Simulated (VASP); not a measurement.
Wanted: the native input for a VASP 6.6.1 run.

```
Task                   : single point
Functional             : PBE
Potentials or basis    : VASP PAW PBE potentials, release 64 (Ga_d, N)
Cutoff                 : 520 eV
k mesh                 : 10 × 10 × 4
Occupations            : gaussian, width 0.05 eV
Spin                   : no spin polarisation
Dipole correction      : no
Further INCAR settings : ALGO = Normal; EDIFF = 1e-07; NBANDS = 36
```

The structure of GaN lies in POSCAR:

```
GaN
1.0
    2.2742384928     -2.2742384928      0.0000000000
    2.2742384928      0.0000000000     -2.2742384928
    7.2016036112      3.2219136726      3.2219136726
Ga N
3 3
Direct
    0.5382013900     -0.4617986100      0.7917000000
    0.0659680567      0.0659680567      0.4583666667
    0.5937347233      0.5937347233      0.1250333333
    0.1562597233      0.1562597233      0.8750333333
    0.6840263900     -0.3159736100      0.5417000000
    0.2117930567      0.2117930567      0.2083666667
```

These files were run (other wordings do the same):

INCAR

```
  PREC = Accurate
  ENCUT = 520
  EDIFF = 1E-7
  ISMEAR = 0
  SIGMA = 0.05
  LREAL = False
  LASPH = True
  NELM = 100
  ALGO = Normal
  ISIF = 2
  LWAVE = False
  LCHARG = True
  GGA = PE
  LELF = True
  LVHAR = True
  NBANDS = 36
```

KPOINTS

```
Automatic mesh
0
Gamma
  10 10 4
```

Potentials or basis: VASP PAW PBE potentials, release 64 (Ga_d, N).

The run is started by

```sh
$ cat potpaw_PBE.64/Ga_d/POTCAR potpaw_PBE.64/N/POTCAR > POTCAR
$ mpirun -np 1 vasp_std > vasp.out
```

It gave:

The pressure is -2.2 GPa. The largest force is 0.521 eV/Å. The band gap on the k mesh is 0.89 eV, direct.

It took 4.7 min on 1 thread of Intel(R) Xeon(R) 6975P-C (Granite Rapids) (shared host), peak memory 0.33 GiB.
